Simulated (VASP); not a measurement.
Si4C3, 7 atoms in the cell. It takes space group F-43m (No. 216, cubic). The conventional cell has a = 8.459 Å, b = 8.459 Å, c = 8.459 Å, α = 90.00°, β = 90.00°, γ = 90.00°. Si (site symmetry 3m) has 2 C at 1.82 to 1.84 Å within 2.4 Å. Within 4.6 Å of C (site symmetry -43m) lie 12 Si at 3.51 Å and 10 C at 3.66 to 4.23 Å. Within 2.4 Å of C (site symmetry -43m) lie 4 Si at 1.84 Å. C (site symmetry -43m) has 4 Si at 1.82 Å within 2.4 Å. The cell was generated, and may not be a known phase.

| Item | Value |
| --- | --- |
| Program | VASP 6.6.1 |
| Task | single point |
| Functional | PBE |
| Potentials or basis | VASP PAW PBE potentials, release 64 (Si, C) |
| Cutoff | 600 eV |
| k mesh | 4 × 4 × 4 |
| Occupations | gaussian, width 0.2 eV |
| Spin | no spin polarisation |
| Dipole correction | no |
| Further INCAR settings | ALGO = Normal; EDIFF = 1e-06; NBANDS = 23 |

Potentials or basis: VASP PAW PBE potentials, release 64 (Si, C).

The run is started by

```console
$ cat potpaw_PBE.64/Si/POTCAR potpaw_PBE.64/C/POTCAR > POTCAR
$ mpirun -np 1 vasp_std > vasp.out
```

Hardware: 1 thread of Intel Xeon 8481C, on a shared host.

Q: How long does it take, and how much memory?

A: It took 58 s on 1 thread of Intel Xeon 8481C, on a shared host, peak memory 0.31 GiB. Counts: scf iterations 15, k points 8.
